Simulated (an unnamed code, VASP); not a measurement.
# Two plane-wave programs on Rh

Contents of INCAR:

```
SYSTEM = Rh
ALGO = Normal
EDIFF = 1E-6
ENCUT = 500
GGA = PS
GGA_COMPAT = .False.
ISIF = 2
ISMEAR = 0
LASPH = .True.
LCHARG = .False.
LREAL = .False.
LWAVE = .False.
NBANDS = 14
NELM = 120
PREC = Accurate
SIGMA = 0.1
```

KPOINTS

```
k-points
0
Gamma
  8 8 8
  0 0 0
```

File POSCAR:

```
Rh
1.0
   -1.5503774062      1.5503774062      1.5503774062
    1.5503774062     -1.5503774062      1.5503774062
    1.5503774062      1.5503774062     -1.5503774062
Rh
1
Direct
    0.0000000000      0.0000000000      0.0000000000
```

Input for the unnamed code:

```yaml
crystal:
  lattice:
    - [-1.5503774062, 1.5503774062, 1.5503774062]
    - [1.5503774062, -1.5503774062, 1.5503774062]
    - [1.5503774062, 1.5503774062, -1.5503774062]
  atoms:
    - { symbol: Rh, position: [0.0, 0.0, 0.0] }
basis:
  ecutwfc: 420
kpoints:
  mp_grid: { grid: [8, 8, 8] }
hamiltonian:
  xc: pbesol
scf:
  occupations: { method: gaussian, width: 0.1 }
output:
  forces: true
  stress: true
  eigenvalues: true
```

Alike in both runs: task single point; functional PBEsol; k mesh 8 × 8 × 8; occupations gaussian, width 0.1 eV; no spin polarisation.

|  | VASP | unnamed code |
| --- | --- | --- |
| version | VASP 6.6.1 | unnamed code |
| potentials or method | VASP PAW PBE potentials, release 64 (Rh_pv) | scalar-relativistic, plane waves, PAW |
| plane-wave cutoff (eV) | 500 | 420 |
| valence electrons in the cell | 15 | 17 |

```tsv
	VASP	unnamed code	unnamed code less VASP
gap on the k mesh at the Fermi level (eV)	none	none	-
pressure (GPa)	-15.9	-15.9	0.00
```

VASP's potentials were made for PBE, not for PBEsol. A gap of «none» marks a metal or a gap that the smearing closes. The functional is the same, so the differences come from potentials, cutoffs and numerics. VASP's potentials hold 15 valence electrons a cell and the unnamed code's 17, so a difference there can come from the potentials and not from the codes.

Cost of the runs:

|  | unnamed code | VASP |
| --- | --- | --- |
| wall time | 1.5 s | not given |
| run on | 1 thread | 1 core |
| processor | not recorded | Intel Xeon 8259CL |
| launch command | `dft run input.yaml --threads 1 --pin off --max-ram 1331MiB --backend cpu --events-out ev --progress --plain --runs-dir out` | `mpirun -np 1 vasp_std > vasp.out` |

Each run was timed once on a shared host, so it is rough. A run may also have computed things that aren't shown. The unnamed code was a development build.
